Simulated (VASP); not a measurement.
## Br2: single point with RPBE

System: Br2, in a box.

```
Br
1.0
    12.47229    0.00000    0.00000
     0.00000   12.97229    0.00000
     0.00000    0.00000   13.47229
Br
2
Direct
  0.51195 0.46214 0.57386
  0.49769 0.55081 0.42614
```

```json
{"Program": "VASP 6.6.1", "Task": "single point", "Functional": "RPBE", "Potentials or basis": "VASP PAW PBE potentials, release 64 (Br)", "Cutoff": "400 eV", "k mesh": "1 × 1 × 1", "Occupations": "gaussian, width 0.005 eV", "Spin": "no spin polarisation"}
```

| Property | Result |
| --- | --- |
| Largest force | 0.174 eV/Å |
| Gap between the frontier levels | 2.25 eV |

Forces in eV/Å, atoms in the order of the input:
```
Br   0.013 -0.087  0.150
Br  -0.013  0.087 -0.150
```

Levels at points of the mesh, in eV from the valence-band top:
```
           k point  band 3  band 4  band 5  band 6  band 7  band 8  band 9  band 10  band 11  band 12
(0.00, 0.00, 0.00)   -3.98   -1.98   -1.98    0.00    0.00    2.25    6.13     7.11     7.13     7.26
```

Wall time 2.6 min on 1 thread of AMD EPYC (Zen 3), on a shared host, peak memory 1 GiB.

Caveat: the PAW data sets were made with another functional, which shifts forces and pressure a little.
